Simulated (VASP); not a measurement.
Set up this calculation in VASP 6.6.1, as the native input.

| Property | Result |
| --- | --- |
| Task | single point |
| Functional | PBE0 |
| Potentials or basis | VASP PAW PBE potentials, release 64 (Ce, O) |
| Cutoff | 520 eV |
| k mesh | 6 × 6 × 6 |
| Occupations | gaussian, width 0.01 eV |
| Spin | no spin polarisation |
| Dipole correction | no |
| Grid for exact exchange (PRECFOCK) | Normal |
| Further INCAR settings | ALGO = Normal; EDIFF = 1e-06; NBANDS = 19 |
| Share of exact exchange | 0.25 |

Crystal: CeO2.

```xyz
3
Lattice="0.0000 2.7186 2.7186 2.7186 0.0000 2.7186 2.7186 2.7186 0.0000" Properties=species:S:1:pos:R:3 pbc="T T T"
Ce    0.0000    0.0000    0.0000
O     1.3593    1.3593    1.3593
O     4.0780    4.0780    4.0780
```

The input as run:

POSCAR

```
CeO2
1.0
    0.0000000000      2.7186496227      2.7186496227
    2.7186496227      0.0000000000      2.7186496227
    2.7186496227      2.7186496227      0.0000000000
Ce O
1 2
Direct
    0.0000000000      0.0000000000      0.0000000000
    0.2500000000      0.2500000000      0.2500000000
    0.7500000000      0.7500000000      0.7500000000
```

INCAR.step1

```
ALGO = Normal ; EDIFF = 1E-5
ENCUT = 520 ; GGA = PE
GGA_COMPAT = False ; ISIF = 2
ISMEAR = 0 ; LASPH = True
LMAXMIX = 6 ; LREAL = False
LWAVE = True ; NBANDS = 19
NELM = 200 ; PREC = Accurate
SIGMA = 0.01
```

INCAR.step2

```
AEXX = 0.25 ; ALGO = Normal
EDIFF = 1E-6 ; ENCUT = 520
GGA = PE ; GGA_COMPAT = False
ISIF = 2 ; ISMEAR = 0
ISTART = 1 ; LASPH = True
LCHARG = True ; LELF = True
LHFCALC = True ; LMAXMIX = 6
LREAL = False ; LVHAR = True
LWAVE = False ; NBANDS = 19
NELM = 200 ; PREC = Accurate
PRECFOCK = Normal ; SIGMA = 0.01
```

KPOINTS

```
k-points
0
Gamma
  6 6 6
```

Potentials or basis: VASP PAW PBE potentials, release 64 (Ce, O).

The run is started by

```sh
$ cat potpaw_PBE.64/Ce/POTCAR potpaw_PBE.64/O/POTCAR > POTCAR
$ cp INCAR.step1 INCAR
$ mpirun -np 1 vasp_std > vasp.out
$ cp INCAR.step2 INCAR
$ mpirun -np 1 vasp_std > vasp.out
```

It gave:

```yaml
Pressure: -4.6 GPa
Band_gap_on_the_k_mesh: 4.39 eV (least direct gap 4.52 eV)
```

Caveat: the cell stands under tension; the PAW data sets were made with another functional, which shifts forces and pressure a little; spin-orbit coupling is left out, which moves the levels of the heavy elements.

Run time: 94 min on 1 thread of Intel(R) Xeon(R) Platinum 8175M CPU @ 2.50GHz (Skylake/Cascade Lake) (shared host), peak memory 0.2 GiB.
